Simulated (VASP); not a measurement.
# Cu (P6_3/mmc) in VASP: notebook

The runs below take Cu through single point, with PBEsol.

Program: VASP 6.6.1. These are calculated values, not measurements. Logs are shortened: lines on timing, memory, paths and dates and some standing lists are left out, and cuts for length are marked.

### 1 The cell of the first run

It takes space group P6_3/mmc (No. 194, hexagonal). The conventional cell has a = 2.427 Å, b = 2.427 Å, c = 3.965 Å, α = 90.00°, β = 90.00°, γ = 120.00°. Cu (site symmetry -6m2) has 12 Cu at 2.43 Å within 3.2 Å.

This isn't the form of Cu at room conditions, which is fcc.

### 2 Single point, PBEsol

INCAR

```
  ALGO = Normal
  EDIFF = 1E-7
  ENCUT = 520
  GGA = PS
  ISIF = 2
  ISMEAR = 0
  LASPH = T
  LCHARG = F
  LREAL = F
  LWAVE = F
  NBANDS = 18
  NELM = 60
  PREC = Accurate
  SIGMA = 0.1
```

KPOINTS

```
k-points
0
Gamma
  18 18 10
```

POSCAR

```
Cu
1.0
    2.4268478678      0.0000000000      0.0000000000
   -1.2134239339      2.1017119046      0.0000000000
    0.0000000000      0.0000000000      3.9652878383
Cu
2
Direct
    0.3333333333      0.6666666667      0.2500000000
    0.6666666667      0.3333333333      0.7500000000
```

Potentials or basis: VASP PAW PBE potentials, release 64 (Cu).

Command:

```sh
$ cat potpaw_PBE.64/Cu/POTCAR > POTCAR
$ mpirun -np 1 vasp_std > vasp.out
```

OUTCAR:

```text
EDIFF = 1E-7
   ENCUT = 520
   GGA = PS
   ISIF = 2
   ISMEAR = 0
   LASPH = T
   LREAL = F
   NELM = 60
   PREC = Accurate

 ion  position               nearest neighbor table
   1  0.333  0.667  0.250-   2 2.43   2 2.43   2 2.43   2 2.43   2 2.43   2 2.43
   2  0.667  0.333  0.750-   1 2.43   1 2.43   1 2.43   1 2.43   1 2.43   1 2.43

  LATTYP: Found a hexagonal cell.
 ALAT       =     2.4268478678
 C/A-ratio  =     1.6339251796

  Lattice vectors:

 A1 = (   2.4268478678,   0.0000000000,   0.0000000000)
 A2 = (  -1.2134239339,   2.1017119046,   0.0000000000)
 A3 = (   0.0000000000,   0.0000000000,   3.9652878383)

Analysis of symmetry for initial positions (statically):
=====================================================================
 Subroutine PRICEL returns:
 Original cell was already a primitive cell.

 Routine SETGRP: Setting up the symmetry group for a
 hexagonal supercell.

 Subroutine GETGRP returns: Found 24 space group operations
 (whereof 12 operations were pure point group operations)
 out of a pool of 24 trial point group operations.

The static configuration has the point symmetry D_3d.
 The point group associated with its full space group is D_6h.

Analysis of symmetry for dynamics (positions and initial velocities):
=====================================================================
 Subroutine PRICEL returns:
 Original cell was already a primitive cell.

 Routine SETGRP: Setting up the symmetry group for a
 hexagonal supercell.

 Subroutine GETGRP returns: Found 24 space group operations
 (whereof 12 operations were pure point group operations)
 out of a pool of 24 trial point group operations.

The dynamic configuration has the point symmetry D_3d.
 The point group associated with its full space group is D_6h.

 Subroutine INISYM returns: Found 24 space group operations
 (whereof 12 operations are pure point group operations),
 and found     1 'primitive' translations

----------------------------------------------------------------------------------------

                                     Primitive cell

  volume of cell :      20.2251

  direct lattice vectors                    reciprocal lattice vectors
     2.426847868  0.000000000  0.000000000     0.412057143  0.237901303  0.000000000
    -1.213423934  2.101711905  0.000000000     0.000000000  0.475802605  0.000000000
     0.000000000  0.000000000  3.965287838     0.000000000  0.000000000  0.252188502

  length of vectors
     2.426847868  2.426847868  3.965287838     0.475802605  0.475802605  0.252188502

  position of ions in fractional coordinates (direct lattice)
     0.333333333  0.666666667  0.250000000
     0.666666667  0.333333333  0.750000000

  ion indices of the primitive-cell ions
   primitive index   ion index
                 1           1
                 2           2

----------------------------------------------------------------------------------------

 KPOINTS: k-points

Automatic generation of k-mesh.
 Grid dimensions read from file:
 generate k-points for:   18   18   10

 Generating k-lattice:

  Cartesian coordinates                     Fractional coordinates (reciprocal lattice)
     0.022892064  0.013216739  0.000000000     0.055555556  0.000000000  0.000000000
     0.000000000  0.026433478  0.000000000     0.000000000  0.055555556  0.000000000
     0.000000000  0.000000000  0.025218850     0.000000000  0.000000000  0.100000000

  Length of vectors
     0.026433478  0.026433478  0.025218850

  Shift w.r.t. Gamma in fractional coordinates (k-lattice)
     0.000000000  0.000000000  0.000000000

 Subroutine IBZKPT returns following result:
 ===========================================

 Found    222 irreducible k-points:

 Following reciprocal coordinates:
            Coordinates               Weight
  0.000000  0.000000  0.000000      1.000000
  0.055556 -0.000000  0.000000      6.000000
  0.111111 -0.000000  0.000000      6.000000
  0.166667  0.000000  0.000000      6.000000
  0.222222 -0.000000  0.000000      6.000000
  0.277778  0.000000  0.000000      6.000000
[... 16 lines left out ...]
  0.333333  0.111111  0.000000     12.000000
  0.388889  0.111111  0.000000     12.000000
 [... further k-points ...]
   k-points           NKPTS =    222   k-points in BZ     NKDIM =    222   number of bands    NBANDS=     18
   number of dos      NEDOS =    301   number of ions     NIONS =      2
   total plane-waves  NPLWV =   9720
   dimension x,y,z NGX =    18 NGY =   18 NGZ =   30
   dimension x,y,z NGXF=    36 NGYF=   36 NGZF=   60
   ions per type =               2
   NGX,Y,Z   is equivalent  to a cutoff of  12.33, 12.33, 12.58 a.u.
   NGXF,Y,Z  is equivalent  to a cutoff of  24.66, 24.66, 25.16 a.u.
 SYSTEM =  unknown system
   PREC   = accura    normal or accurate (medium, high low for compatibility)
   ISTART =      0    job   : 0-new  1-cont  2-samecut
   ICHARG =      2    charge: 1-file 2-atom 10-const
[... 24 lines left out ...]
   IMIX   =      4    mixing-type and parameters
     AMIX     =   0.40;   BMIX     =  1.00
     AMIX_MAG =   1.60;   BMIX_MAG =  1.00
  volume/ion in A,a.u.               =      10.11        68.24
  Fermi-wavevector in a.u.,A,eV,Ry     =   1.683652  3.181640 38.568202  2.834683
  Thomas-Fermi vector in A             =   2.766814
   LORBIT       =      0    0 simple, 1 ext, 2 COOP (PROOUT), +10 PAW based schemes
   GGA     = PS    functional components
   LHFCALC =     F    Hartree Fock is set to
   AEXX    =    0.0000 exact exchange contribution
   IVDW    =     0    specifies the selected vdW correction
   LEPSILON=     F    determine dielectric tensor
   LRPA    =     F    only Hartree local field effects (RPA)
 non-spin polarized calculation
 Gauss-broadening in eV      SIGMA  =   0.10
  energy-cutoff  :      520.00
  volume of cell :       20.23
 maximum number of plane-waves:       567
   NGX =  9   NGY =  9   NGZ = 15

 number of electron      22.0000040 magnetization

 Free energy of the ion-electron system (eV)
  ---------------------------------------------------
  ext. energy  EPLUGINS =         0.00000000
  ---------------------------------------------------
  free energy    TOTEN  =        -8.41443280 eV

  energy without entropy =       -8.41004689  energy(sigma->0) =       -8.41223984

 E-fermi :   9.4163     XC(G=0): -13.8409

 val. band max:        9.4063383476   @ k =   0.4444  -0.0000   0.5000
 cond. band min:       9.4176642329   @ k =   0.2778   0.1667   0.5000
 fundamental gap:      0.0113258853
 Fermi energy:         9.4162874797

 k-point     1 :       0.0000    0.0000    0.0000
  band No.  band energies     occupation
      1      -1.1588      2.00000
      2       3.4223      2.00000
      3       5.9147      2.00000
      4       5.9935      2.00000
      5       5.9936      2.00000
      6       6.2617      2.00000
[... 10 lines left out ...]
     17      35.1218      0.00000
     18      35.2084      0.00000

 k-point     2 :       0.0556   -0.0000    0.0000
  band No.  band energies     occupation
      1      -1.0468      2.00000
      2       3.4903      2.00000
      3       5.8302      2.00000
      4       6.0395      2.00000
      5       6.0651      2.00000
      6       6.2378      2.00000
[... 10 lines left out ...]
     17      35.2633      0.00000
     18      35.5414      0.00000

 k-point     3 :       0.1111   -0.0000    0.0000
  band No.  band energies     occupation
      1      -0.7145      2.00000
      2       3.6810      2.00000
      3       5.6869      2.00000
      4       6.1287      2.00000
      5       6.1740      2.00000
      6       6.2218      2.00000
[... 10 lines left out ...]
     17      35.0885      0.00000
     18      36.1850      0.00000

 k-point     4 :       0.1667    0.0000    0.0000
  band No.  band energies     occupation
      1      -0.1742      2.00000
      2       3.9503      2.00000
      3       5.5227      2.00000
      4       5.6983      2.00000
      5       6.0443      2.00000
      6       6.3794      2.00000
[... 375 lines left out ...]
      4       5.1844      2.00000
      5       5.8775      2.00000
      6       6.0656      2.00000
[... 10 lines left out ...]
     17      27.2333      0.00000
     18      30.5278      0.00000

 k-point    23 :       0.3333    0.1111    0.0000
  band No.  band energies     occupation
      1       3.3273      2.00000
      2       4.3034      2.00000
      3       4.4302      2.00000
      4       5.3092      2.00000
      5       5.8310      2.00000
      6       6.1204      2.00000
[... 10 lines left out ...]
     17      25.0827      0.00000
     18      30.0182      0.00000

 k-point    24 :       0.3889    0.1111    0.0000
  band No.  band energies     occupation
      1       3.7885      2.00000
      2       4.1915      2.00000
      3       4.3316      2.00000
      4       5.4940      2.00000
      5       5.8224      2.00000
      6       6.0157      2.00000
[... 10 lines left out ...]
     17      23.3483      0.00000
     18      29.7091      0.00000

 [... further k-points ...]

------------------------ aborting loop because EDIFF is reached ----------------------------------------

  FORCE on cell =-STRESS in cart. coord.  units (eV):
  Direction    XX          YY          ZZ          XY          YZ          ZX
  --------------------------------------------------------------------------------------
  -------------------------------------------------------------------------------------
  Total        3.2545955      3.2545955      3.2454110      0.0000000      0.0000000      0.0000000
  in kB      257.8203256    257.8203256    257.0927530      0.0000000      0.0000000      0.0000000
  external PRESSURE =     257.5778014 kB  Pullay stress =       0.0000000 kB

 VOLUME and BASIS-vectors are now :
 -----------------------------------------------------------------------------
  energy-cutoff  :      520.00
  volume of cell :       20.23
      direct lattice vectors                 reciprocal lattice vectors
     2.426847868  0.000000000  0.000000000     0.412057143  0.237901303  0.000000000
    -1.213423934  2.101711905  0.000000000     0.000000000  0.475802605  0.000000000
     0.000000000  0.000000000  3.965287838     0.000000000  0.000000000  0.252188502

 POSITION                                       TOTAL-FORCE (eV/Angst)
 -----------------------------------------------------------------------------------
     -0.00000      1.40114      0.99132        -0.000000      0.000000      0.000000
      1.21342      0.70057      2.97397         0.000000     -0.000000      0.000000
 -----------------------------------------------------------------------------------
    total drift:                                0.000000     -0.000000      0.000000

  FREE ENERGIE OF THE ION-ELECTRON SYSTEM (eV)
  ---------------------------------------------------
  free  energy   TOTEN  =        -8.4144327989 eV

  energy  without entropy=       -8.4100468854  energy(sigma->0) =       -8.41223984
```

It took 66 s on 1 thread of Intel Xeon Platinum 8259CL at 2.50GHz (Skylake/Cascade Lake), shared host; peak memory 0.18 GiB.

Results:

```yaml
Free_energy: -8.4144 eV
Pressure: 25.8 GPa
Band_gap_on_the_k_mesh: zero (bands 11 and 12 overlap by 6.62 eV)
```

Levels at points of the mesh, in eV from the Fermi level:
```tsv
k point	band 7	band 8	band 9	band 10	band 11	band 12	band 13	band 14	band 15	band 16
(0.00, 0.00, 0.00)	-3.15	-2.79	-2.79	-1.85	-1.85	-1.46	4.64	22.66	24.25	24.25
(0.50, 0.00, 0.00)	-3.12	-1.72	-1.67	-1.60	0.05	1.95	8.55	9.14	11.73	12.64
(0.00, 0.00, 0.50)	-3.47	-3.47	-2.12	-2.12	-2.12	-2.12	13.84	13.84	23.42	23.42
(0.50, 0.00, 0.50)	-2.11	-2.11	-1.65	-1.65	0.37	0.37	5.80	5.80	17.82	17.82
```

Caveat: the cell stands under pressure; the PAW data sets were made with another functional, which shifts forces and pressure a little.

### 3 Single point, PBEsol

This run uses another cell than the first one, of 10.65 Å³/atom.

INCAR

```
SYSTEM = Cu
PREC = Accurate
ENCUT = 520
EDIFF = 1E-6
ISMEAR = 0
SIGMA = 0.1
LREAL = .FALSE.
LASPH = .TRUE.
NELM = 60
ALGO = Normal
ISIF = 2
LWAVE = .FALSE.
LCHARG = .TRUE.
GGA = PS
LELF = .TRUE.
LVHAR = .TRUE.
NBANDS = 18
```

KPOINTS

```
Automatic mesh
0
G
  18 18 10
  0 0 0
```

POSCAR

```
Cu
1.0
    2.4690111376      0.0000000000      0.0000000000
   -1.2345055688      2.1382263674      0.0000000000
    0.0000000000      0.0000000000      4.0333970872
Cu
2
Direct
    0.3333333333      0.6666666667      0.2500000000
    0.6666666667      0.3333333333      0.7500000000
```

Potentials or basis: VASP PAW PBE potentials, release 64 (Cu).

Command:

```sh
$ cat potpaw_PBE.64/Cu/POTCAR > POTCAR
$ mpirun -np 1 vasp_std > vasp.out
```

It took 69 s on 1 thread of Intel Xeon Platinum 8259CL at 2.50GHz (Skylake/Cascade Lake), shared host; peak memory 0.18 GiB.

The run converged. Its results:

```
Free energy            : -8.5416 eV
Pressure               : 12.7 GPa
Band gap on the k mesh : zero (bands 11 and 12 overlap by 6.39 eV)
```

Levels at points of the mesh, in eV from the Fermi level:
```tsv
k point	band 8	band 9	band 10	band 11	band 12	band 13	band 14	band 15
(0.00, 0.00, 0.00)	-2.65	-2.65	-1.78	-1.78	-1.29	4.35	22.25	23.40
(0.50, 0.00, 0.00)	-1.66	-1.61	-1.55	0.05	1.83	8.29	8.79	11.38
(0.00, 0.00, 0.50)	-3.28	-2.04	-2.04	-2.04	-2.04	13.37	13.37	22.98
(0.50, 0.00, 0.50)	-2.01	-1.59	-1.59	0.42	0.42	5.48	5.48	17.24
```

Caveat: the cell stands under pressure; the PAW data sets were made with another functional, which shifts forces and pressure a little.

### 4 Single point, PBEsol

This run uses another cell than the first one, of 11.07 Å³/atom.

INCAR

```
ALGO     = Normal         # electronic algorithm
EDIFF    = 1E-7           # SCF threshold, eV
ENCUT    = 520            # plane-wave cutoff, eV
GGA      = PS             # functional
ISIF     = 2              # what is computed and relaxed
ISMEAR   = 0              # smearing method
LASPH    = True           # aspherical terms in the spheres
LCHARG   = True           # write CHGCAR
LELF     = True           # ELF
LREAL    = False          # projectors in reciprocal space
LVHAR    = True         
LWAVE    = False          # write WAVECAR
NBANDS   = 18             # bands
NELM     = 80             # most SCF steps
PREC     = Accurate       # precision mode
SIGMA    = 0.1            # smearing width, eV
```

KPOINTS

```
k-points
0
Gamma
  18 18 10
```

POSCAR

```
Cu
1.0
    2.5012800442      0.0000000000      0.0000000000
   -1.2506400221      2.1661720602      0.0000000000
    0.0000000000      0.0000000000      4.0853428026
Cu
2
Direct
    0.3333333333      0.6666666667      0.2500000000
    0.6666666667      0.3333333333      0.7500000000
```

Command:

```sh
$ cat potpaw_PBE.64/Cu/POTCAR > POTCAR
$ mpirun -np 1 vasp_std > vasp.out
```

It took 92 s on 1 thread of Intel Xeon Platinum 8259CL at 2.50GHz (Skylake/Cascade Lake), shared host; peak memory 0.19 GiB.

It converged, with:

* Free energy: -8.5875 eV
* Pressure: 4.8 GPa
* Band gap on the k mesh: zero (bands 11 and 12 overlap by 6.22 eV)

Levels at points of the mesh, in eV from the Fermi level:
| k point | band 9 | band 10 | band 11 | band 12 | band 13 | band 14 |
| --- | --- | --- | --- | --- | --- | --- |
| (0.00, 0.00, 0.00) | -2.56 | -1.73 | -1.73 | -1.17 | 4.14 | 21.94 |
| (0.50, 0.00, 0.00) | -1.57 | -1.52 | 0.05 | 1.74 | 8.10 | 8.55 |
| (0.00, 0.00, 0.50) | -1.97 | -1.97 | -1.97 | -1.97 | 13.04 | 13.04 |
| (0.50, 0.00, 0.50) | -1.56 | -1.56 | 0.46 | 0.46 | 5.25 | 5.25 |

Caveat: the cell stands under pressure; the PAW data sets were made with another functional, which shifts forces and pressure a little.

### 5 Single point, PBEsol

This run uses another cell than the first one, of 11.26 Å³/atom.

INCAR

```
SYSTEM = Cu
PREC = Accurate
ENCUT = 520
EDIFF = 1E-6
ISMEAR = 0
SIGMA = 0.1
LREAL = .FALSE.
LASPH = .TRUE.
NELM = 60
ALGO = Fast
ISIF = 2
LWAVE = .FALSE.
LCHARG = .TRUE.
GGA = PS
LELF = .TRUE.
LVHAR = .TRUE.
NBANDS = 18
```

KPOINTS

```
Automatic mesh
0
G
  18 18 10
  0 0 0
```

POSCAR

```
Cu
1.0
    2.5156433577      0.0000000000      0.0000000000
   -1.2578216788      2.1786110546      0.0000000000
    0.0000000000      0.0000000000      4.1088024147
Cu
2
Direct
    0.3333333333      0.6666666667      0.2500000000
    0.6666666667      0.3333333333      0.7500000000
```

Command:

```sh
$ cat potpaw_PBE.64/Cu/POTCAR > POTCAR
$ mpirun -np 1 vasp_std > vasp.out
```

Wall time 82 s (1 thread of Intel Xeon Platinum 8259CL at 2.50GHz (Skylake/Cascade Lake), shared host); peak memory 0.19 GiB.

It converged, with:

```
Free energy            : -8.5956 eV
Pressure               : 2.5 GPa
Band gap on the k mesh : zero (bands 11 and 12 overlap by 6.15 eV)
```

Levels at points of the mesh, in eV from the Fermi level:
```
           k point  band 9  band 10  band 11  band 12  band 13  band 14
(0.00, 0.00, 0.00)   -2.51    -1.71    -1.71    -1.11     4.05    21.80
(0.50, 0.00, 0.00)   -1.56    -1.50     0.05     1.71     8.01     8.44
(0.00, 0.00, 0.50)   -1.95    -1.95    -1.95    -1.95    12.89    12.89
(0.50, 0.00, 0.50)   -1.54    -1.54     0.48     0.48     5.15     5.15
```

Caveat: the PAW data sets were made with another functional, which shifts forces and pressure a little.

### 6 Single point, PBEsol

This run uses another cell than the first one, of 11.40 Å³/atom.

INCAR

```
SYSTEM = Cu
PREC = Accurate
ENCUT = 520
EDIFF = 1E-7
ISMEAR = 0
SIGMA = 0.1
LREAL = .FALSE.
LASPH = .TRUE.
NELM = 80
ALGO = Normal
ISIF = 2
LWAVE = .FALSE.
LCHARG = .FALSE.
GGA = PS
NBANDS = 18
```

KPOINTS

```
regular mesh
0
G
  18 18 10
  0 0 0
```

POSCAR

```
Cu
1.0
    2.5257595405      0.0000000000      0.0000000000
   -1.2628797703      2.1873719259      0.0000000000
    0.0000000000      0.0000000000      4.1251435747
Cu
2
Direct
    0.3333333333      0.6666666667      0.2500000000
    0.6666666667      0.3333333333      0.7500000000
```

Potentials or basis: VASP PAW PBE potentials, release 64 (Cu).

Command:

```sh
$ cat potpaw_PBE.64/Cu/POTCAR > POTCAR
$ mpirun -np 1 vasp_std > vasp.out
```

Wall time 74 s (1 thread of Intel Xeon Platinum 8259CL at 2.50GHz (Skylake/Cascade Lake), shared host); peak memory 0.19 GiB.

Results (log left out):

```yaml
Free_energy: -8.5970 eV
Pressure: -0.3 GPa
Band_gap_on_the_k_mesh: zero (bands 11 and 12 overlap by 6.10 eV)
```

Levels at points of the mesh, in eV from the Fermi level:
```tsv
k point	band 8	band 9	band 10	band 11	band 12	band 13	band 14	band 15
(0.00, 0.00, 0.00)	-2.49	-2.49	-1.70	-1.70	-1.08	3.99	21.70	22.31
(0.50, 0.00, 0.00)	-1.59	-1.55	-1.49	0.05	1.68	7.96	8.36	10.94
(0.00, 0.00, 0.50)	-3.05	-1.93	-1.93	-1.93	-1.93	12.78	12.78	22.40
(0.50, 0.00, 0.50)	-1.89	-1.53	-1.53	0.49	0.49	5.08	5.08	16.50
```

Caveat: the PAW data sets were made with another functional, which shifts forces and pressure a little.

### 7 Overview

| cell | gap on the mesh (eV) | pressure (GPa) |
| --- | --- | --- |
| a = 2.427, b = 2.427, c = 3.965 Å, angles 90.0, 90.0, 120.0°, 2 atoms | none | 25.8 |
| a = 2.469, b = 2.469, c = 4.033 Å, angles 90.0, 90.0, 120.0°, 2 atoms | none | 12.7 |
| a = 2.501, b = 2.501, c = 4.085 Å, angles 90.0, 90.0, 120.0°, 2 atoms | none | 4.8 |
| a = 2.516, b = 2.516, c = 4.109 Å, angles 90.0, 90.0, 120.0°, 2 atoms | none | 2.5 |
| a = 2.526, b = 2.526, c = 4.125 Å, angles 90.0, 90.0, 120.0°, 2 atoms | none | -0.3 |

Alike in all rows: task single point; level PBEsol; potentials or basis VASP PAW PBE potentials, release 64 (Cu); no spin polarisation; k mesh 18 × 18 × 10; cutoff (eV) 520; smearing gaussian 0.1 eV.

Caveats: the PAW data sets were made with another functional, which shifts forces and pressure a little; the cell stands under pressure (at least some runs).

Absolute energies hang on the potentials; compare differences alone.
